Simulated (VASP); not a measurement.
# Ti6N in VASP: single point with PBEsol

Aim: the single point of Ti6N with PBEsol.

Everything below comes from runs of VASP 6.6.1. Logs are shortened: lines on timing, memory, paths and dates and some standing lists are left out, and cuts for length are marked.

### 1 The cell of the first run

The cell holds a slab with vacuum, 14 atoms: a = 5.900 Å, b = 5.900 Å, c = 15.685 Å, α = 90.00°, β = 90.00°, γ = 60.00°.

### 2 Single point, PBEsol

The input, INCAR:

```
SYSTEM = Ti6N
PREC = Accurate
ENCUT = 520
EDIFF = 1E-6
ISMEAR = 0
SIGMA = 0.1
LREAL = .FALSE.
LASPH = .TRUE.
NELM = 120
ALGO = Normal
ISIF = 2
LWAVE = .FALSE.
LCHARG = .FALSE.
GGA = PS
NBANDS = 90
GGA_COMPAT = .FALSE.
NELMDL = -8
```

The input, KPOINTS:

```
regular mesh
0
G
  3 3 1
  0 0 0
```

The input, POSCAR:

```
Ti6N
1.0
    5.9000000000      0.0000000000      0.0000000000
    2.9500000000      5.1095500000      0.0000000000
    0.0000000000      0.0000000000     15.6846000000
Ti N
12 2
Direct
    0.0000000000      0.0000000000      0.0637568060
    0.5000000000      0.0000000000      0.0637568060
    0.0000000000      0.5000000000      0.0637568060
    0.5000000000      0.5000000000      0.0637568060
   -0.1634239278      0.3313749743      0.2043390332
    0.3290892576      0.3334780949      0.1993705928
   -0.1644083405      0.8305451556      0.2027868100
    0.3289219806      0.8377299371      0.2020245336
    0.0007762429     -0.0006460452      0.3481973401
    0.4951225691      0.0098484211      0.3415119927
    0.0118392898      0.4878580306      0.3469844943
    0.4937437876      0.4937090350      0.3395060123
    0.1551680818      0.1535373957      0.4942165564
    0.2371879206     -0.0483527904      0.5226289481
```

Potentials or basis: VASP PAW PBE potentials, release 64 (Ti_sv, N).

On the command line:

```bash
$ cat potpaw_PBE.64/Ti_sv/POTCAR potpaw_PBE.64/N/POTCAR > POTCAR
$ mpirun -np 1 vasp_std > vasp.out
```

OUTCAR:

```text
SYSTEM = Ti6N
   PREC = Accurate
   ENCUT = 520
   EDIFF = 1E-6
   ISMEAR = 0
   LREAL = .FALSE.
   LASPH = .TRUE.
   NELM = 120
   ISIF = 2
   GGA = PS
   NELMDL = -8

 ion  position               nearest neighbor table
   1  0.000  0.000  0.064-   8 2.74   7 2.77   5 2.78
   2  0.500  0.000  0.064-   6 2.73   8 2.76   7 2.77
   3  0.000  0.500  0.064-   6 2.71   7 2.76   5 2.78
   4  0.500  0.500  0.064-   6 2.74   8 2.77   5 2.80
   5  0.837  0.331  0.204-  12 2.75   1 2.78   3 2.78   4 2.80  11 2.81   9 2.82   8 2.91   6 2.91

   6  0.329  0.333  0.199-   3 2.71   2 2.73   4 2.74  12 2.75  10 2.78  11 2.83   5 2.91
   7  0.836  0.831  0.203-   3 2.76   1 2.77   2 2.77  10 2.79   9 2.85  11 2.86
   8  0.329  0.838  0.202-   1 2.74   2 2.76   4 2.77  12 2.78  10 2.79   9 2.84   5 2.91
   9  0.001  0.999  0.348-   5 2.82   8 2.84   7 2.85  11 2.92
  10  0.495  0.010  0.342-   6 2.78   7 2.79   8 2.79  11 2.84  12 2.85
  11  0.012  0.488  0.347-   5 2.81   6 2.83  10 2.84   7 2.86  12 2.86   9 2.92
  12  0.494  0.494  0.340-   5 2.75   6 2.75   8 2.78  10 2.85  11 2.86
  13  0.155  0.154  0.494-  14 1.13
  14  0.237  0.952  0.523-  13 1.13

  LATTYP: Found a hexagonal cell.
 ALAT       =     5.9000001019
 C/A-ratio  =     2.6584067337

  Lattice vectors:

 A1 = (  -2.9500000000,  -5.1095500000,   0.0000000000)
 A2 = (   5.9000000000,   0.0000000000,   0.0000000000)
 A3 = (   0.0000000000,   0.0000000000,  15.6846000000)

Analysis of symmetry for initial positions (statically):
=====================================================================
 Subroutine PRICEL returns:
 Original cell was already a primitive cell.

 Routine SETGRP: Setting up the symmetry group for a
 hexagonal supercell.

 Subroutine GETGRP returns: Found  1 space group operations
 (whereof  1 operations were pure point group operations)
 out of a pool of 24 trial point group operations.

The static configuration has the point symmetry C_1 .

Analysis of symmetry for dynamics (positions and initial velocities):
=====================================================================
 Subroutine PRICEL returns:
 Original cell was already a primitive cell.

 Routine SETGRP: Setting up the symmetry group for a
 hexagonal supercell.

 Subroutine GETGRP returns: Found  1 space group operations
 (whereof  1 operations were pure point group operations)
 out of a pool of 24 trial point group operations.

The dynamic configuration has the point symmetry C_1 .

 Subroutine INISYM returns: Found  1 space group operations
 (whereof  1 operations are pure point group operations),
 and found     1 'primitive' translations

----------------------------------------------------------------------------------------

                                     Primitive cell

  volume of cell :     472.8334

  direct lattice vectors                    reciprocal lattice vectors
     5.900000000  0.000000000  0.000000000     0.169491525 -0.097855976  0.000000000
     2.950000000  5.109550000  0.000000000     0.000000000  0.195711951  0.000000000
     0.000000000  0.000000000 15.684600000     0.000000000  0.000000000  0.063756806

  length of vectors
     5.900000000  5.900000102 15.684600000     0.195711955  0.195711951  0.063756806

  position of ions in fractional coordinates (direct lattice)
     0.000000000  0.000000000  0.063756806
     0.500000000  0.000000000  0.063756806
     0.000000000  0.500000000  0.063756806
     0.500000000  0.500000000  0.063756806
     0.836576072  0.331374974  0.204339033
     0.329089258  0.333478095  0.199370593
     0.835591659  0.830545156  0.202786810
     0.328921981  0.837729937  0.202024534
     0.000776243  0.999353955  0.348197340
     0.495122569  0.009848421  0.341511993
     0.011839290  0.487858031  0.346984494
     0.493743788  0.493709035  0.339506012
     0.155168082  0.153537396  0.494216556
     0.237187921  0.951647210  0.522628948

  ion indices of the primitive-cell ions
   primitive index   ion index
                 1           1
                 2           2
                 3           3
                 4           4
                 5           5
                 6           6
                 7           7
                 8           8
                 9           9
                10          10
                11          11
                12          12
                13          13
                14          14

----------------------------------------------------------------------------------------

 KPOINTS: regular mesh

Automatic generation of k-mesh.
 Grid dimensions read from file:
 generate k-points for:    3    3    1

 Generating k-lattice:

  Cartesian coordinates                     Fractional coordinates (reciprocal lattice)
     0.056497175 -0.032618659  0.000000000     0.333333333  0.000000000  0.000000000
     0.000000000  0.065237317  0.000000000     0.000000000  0.333333333  0.000000000
     0.000000000  0.000000000  0.063756806     0.000000000  0.000000000  1.000000000

  Length of vectors
     0.065237318  0.065237317  0.063756806

  Shift w.r.t. Gamma in fractional coordinates (k-lattice)
     0.000000000  0.000000000  0.000000000

 Subroutine IBZKPT returns following result:
 ===========================================

 Found      5 irreducible k-points:

 Following reciprocal coordinates:
            Coordinates               Weight
  0.000000  0.000000  0.000000      1.000000
  0.333333  0.000000  0.000000      2.000000
  0.333333  0.333333  0.000000      2.000000
  0.000000  0.333333  0.000000      2.000000
 -0.333333  0.333333  0.000000      2.000000
   k-points           NKPTS =      5   k-points in BZ     NKDIM =      5   number of bands    NBANDS=     90
   number of dos      NEDOS =    301   number of ions     NIONS =     14
   total plane-waves  NPLWV = 276480
   dimension x,y,z NGX =    48 NGY =   48 NGZ =  120
   dimension x,y,z NGXF=    96 NGYF=   96 NGZF=  240
   ions per type =              12   2
   NGX,Y,Z   is equivalent  to a cutoff of  13.53, 13.53, 12.72 a.u.
   NGXF,Y,Z  is equivalent  to a cutoff of  27.05, 27.05, 25.44 a.u.
 SYSTEM =  Ti6N
   PREC   = accura    normal or accurate (medium, high low for compatibility)
   ISTART =      0    job   : 0-new  1-cont  2-samecut
   ICHARG =      2    charge: 1-file 2-atom 10-const
   ISPIN  =      1    spin polarized calculation?
   LNONCOLLINEAR =      F non collinear calculations
   LSORBIT =      F    spin-orbit coupling
   LASPH  =      T    aspherical Exc in radial PAW
   ENCUT  =  520.0 eV  38.22 Ry    6.18 a.u.  10.97 10.97 29.16*2*pi/ulx,y,z
   NELM   =    120;   NELMIN=  2; NELMDL= -8     # of ELM steps
   EDIFF  = 0.1E-05   stopping-criterion for ELM
   LREAL  =      F    real-space projection
   EDIFFG = 0.1E-04   stopping-criterion for IOM
   NSW    =      0    number of steps for IOM
   IBRION =     -1    ionic relax: 0-MD 1-quasi-New 2-CG
   NFREE  =      0    steps in history (QN), initial steepest desc. (CG)
   ISIF   =      2    stress and relaxation
   ISYM   =      2    0-nonsym 1-usesym 2-fastsym
   POTIM  = 0.5000    time-step for ionic-motion
   TEBEG  =    0.0;   TEEND  =   0.0 temperature during run
   PSTRESS=    0.0 pullay stress
   NELECT =     154.0000    total number of electrons
   NUPDOWN=      -1.0000    fix difference up-down
   EMIN   =  10.00;   EMAX   =-10.00  energy-range for DOS
   EFERMI =   0.00;   METHOD = LEGACY
   ISMEAR =     0;   SIGMA  =   0.10  broadening in eV -4-tet -1-fermi 0-gaus
   EFERMI_NEDOS =   21; number of points for ismear=-14 and -15
   IALGO  =     38    algorithm
   IMIX   =      4    mixing-type and parameters
     AMIX     =   0.40;   BMIX     =  1.00
     AMIX_MAG =   1.60;   BMIX_MAG =  1.00
  volume/ion in A,a.u.               =      33.77       227.92
  Fermi-wavevector in a.u.,A,eV,Ry     =   1.126365  2.128521 17.261677  1.268697
  Thomas-Fermi vector in A             =   2.263046
   LORBIT       =      0    0 simple, 1 ext, 2 COOP (PROOUT), +10 PAW based schemes
   GGA     = PS    functional components
   LHFCALC =     F    Hartree Fock is set to
   AEXX    =    0.0000 exact exchange contribution
   IVDW    =     0    specifies the selected vdW correction
   LEPSILON=     F    determine dielectric tensor
   LRPA    =     F    only Hartree local field effects (RPA)
 non-spin polarized calculation
 Gauss-broadening in eV      SIGMA  =   0.10
  energy-cutoff  :      520.00
  volume of cell :      472.83
 maximum number of plane-waves:     12733
 NGX is ok and might be reduce to    48
   NGX = 21   NGY = 21   NGZ = 59

 number of electron     153.9999998 magnetization

 Free energy of the ion-electron system (eV)
  ---------------------------------------------------
  ext. energy  EPLUGINS =         0.00000000
  ---------------------------------------------------
  free energy    TOTEN  =      -109.01118089 eV

  energy without entropy =     -108.84300413  energy(sigma->0) =     -108.92709251

 E-fermi :   1.6810     XC(G=0):  -6.7387

 val. band max:        1.6801216330   @ k =   0.3333   0.0000   0.0000
 cond. band min:       1.6872275978   @ k =   0.0000   0.3333   0.0000
 fundamental gap:      0.0071059648
 Fermi energy:         1.6810435833

 k-point     1 :       0.0000    0.0000    0.0000
  band No.  band energies     occupation
      1     -54.9799      2.00000
      2     -54.9592      2.00000
      3     -54.9206      2.00000
      4     -54.8924      2.00000
      5     -54.8869      2.00000
      6     -54.8811      2.00000
[... 81 lines left out ...]
     88       2.7543      0.00000
     89       2.7643      0.00000

 k-point     2 :       0.3333    0.0000    0.0000
  band No.  band energies     occupation
      1     -54.9654      2.00000
      2     -54.9421      2.00000
      3     -54.9220      2.00000
      4     -54.9056      2.00000
      5     -54.8974      2.00000
      6     -54.8831      2.00000
[... 81 lines left out ...]
     88       2.4830      0.00000
     89       2.5282      0.00000

 k-point     3 :       0.3333    0.3333    0.0000
  band No.  band energies     occupation
      1     -54.9624      2.00000
      2     -54.9421      2.00000
      3     -54.9321      2.00000
      4     -54.9015      2.00000
      5     -54.8905      2.00000
      6     -54.8865      2.00000
[... 81 lines left out ...]
     88       2.4812      0.00000
     89       2.4850      0.00000

 k-point     4 :       0.0000    0.3333    0.0000
  band No.  band energies     occupation
      1     -54.9630      2.00000
      2     -54.9417      2.00000
      3     -54.9311      2.00000
      4     -54.9058      2.00000
      5     -54.8872      2.00000
      6     -54.8810      2.00000
[... 81 lines left out ...]
     88       2.4800      0.00000
     89       2.4859      0.00000

 k-point     5 :      -0.3333    0.3333    0.0000
  band No.  band energies     occupation
      1     -54.9499      2.00000
      2     -54.9369      2.00000
      3     -54.9228      2.00000
      4     -54.9120      2.00000
      5     -54.9038      2.00000
      6     -54.8942      2.00000
[... 81 lines left out ...]
     88       2.5956      0.00000
     89       2.6531      0.00000
 [bands above 89 left out]

------------------------ aborting loop because EDIFF is reached ----------------------------------------

  FORCE on cell =-STRESS in cart. coord.  units (eV):
  Direction    XX          YY          ZZ          XY          YZ          ZX
  --------------------------------------------------------------------------------------
  -------------------------------------------------------------------------------------
  Total      -10.3535180     -8.5948692     -4.1392325      0.0747573      0.1300335     -0.1102695
  in kB      -35.0824904    -29.1233775    -14.0256273      0.2533121      0.4406136     -0.3736439
  external PRESSURE =     -26.0771651 kB  Pullay stress =       0.0000000 kB

 VOLUME and BASIS-vectors are now :
 -----------------------------------------------------------------------------
  energy-cutoff  :      520.00
  volume of cell :      472.83
      direct lattice vectors                 reciprocal lattice vectors
     5.900000000  0.000000000  0.000000000     0.169491525 -0.097855976  0.000000000
     2.950000000  5.109550000  0.000000000     0.000000000  0.195711951  0.000000000
     0.000000000  0.000000000 15.684600000     0.000000000  0.000000000  0.063756806

 POSITION                                       TOTAL-FORCE (eV/Angst)
 -----------------------------------------------------------------------------------
      0.00000      0.00000      1.00000        -0.113546      0.022326      0.260263
      2.95000      0.00000      1.00000         0.088750     -0.103016      0.034278
      1.47500      2.55477      1.00000        -0.115242      0.085928      0.051113
      4.42500      2.55477      1.00000         0.093117      0.020216      0.153971
      5.91336      1.69318      3.20498         0.006423     -0.017513      0.002839
      2.92539      1.70392      3.12705         0.001059     -0.011601     -0.028408
      7.38010      4.24371      3.18063         0.008691     -0.035356      0.000508
      4.41194      4.28042      3.16867         0.013899      0.006630      0.006291
      2.95267      5.10625      5.46134         0.018191     -0.018892      0.128779
      2.95028      0.05032      5.35648         0.055863     -0.004435      0.052188
      1.50903      2.49274      5.44231         0.011903     -0.116761      0.132704
      4.36953      2.52263      5.32502         0.009712     -0.069571      0.016858
      1.36843      0.78451      7.75159         0.063269      1.276567     -0.922065
      4.20677      4.86249      8.19723        -0.142091     -1.034522      0.110682
 -----------------------------------------------------------------------------------
    total drift:                                0.000209      0.000184     -0.000849

  FREE ENERGIE OF THE ION-ELECTRON SYSTEM (eV)
  ---------------------------------------------------
  free  energy   TOTEN  =      -109.0111808888 eV

  energy  without entropy=     -108.8430041281  energy(sigma->0) =     -108.92709251
```

It took 17 min on 1 thread of Oxide Virtual Turin-like, shared host; peak memory 0.63 GiB.

Results:

| Property | Result |
| --- | --- |
| Free energy | -109.0112 eV |
| Largest force | 1.576 eV/Å |
| Band gap on the k mesh | zero (bands 77 and 78 overlap by 0.75 eV) |

Forces in eV/Å, atoms in the order of the input:
```
Ti  -0.114  0.022  0.260
Ti   0.089 -0.103  0.034
Ti  -0.115  0.086  0.051
Ti   0.093  0.020  0.154
Ti   0.006 -0.018  0.003
Ti   0.001 -0.012 -0.028
Ti   0.009 -0.035  0.001
Ti   0.014  0.007  0.006
Ti   0.018 -0.019  0.129
Ti   0.056 -0.004  0.052
Ti   0.012 -0.117  0.133
Ti   0.010 -0.070  0.017
N    0.063  1.277 -0.922
N   -0.142 -1.035  0.111
```

Levels at points of the mesh, in eV from the Fermi level:
```tsv
k point	band 74	band 75	band 76	band 77	band 78	band 79
(0.00, 0.00, 0.00)	0.02	0.05	0.38	0.58	0.60	0.63
```

Caveat: the k points lie up to 0.41 Å⁻¹ apart, too coarse for converged energies and pressures of a metal; the standard files for N, O and F lose accuracy on very short bonds; there is no dipole correction, which matters where the two faces differ; the PAW data sets were made with another functional, which shifts forces and pressure a little.
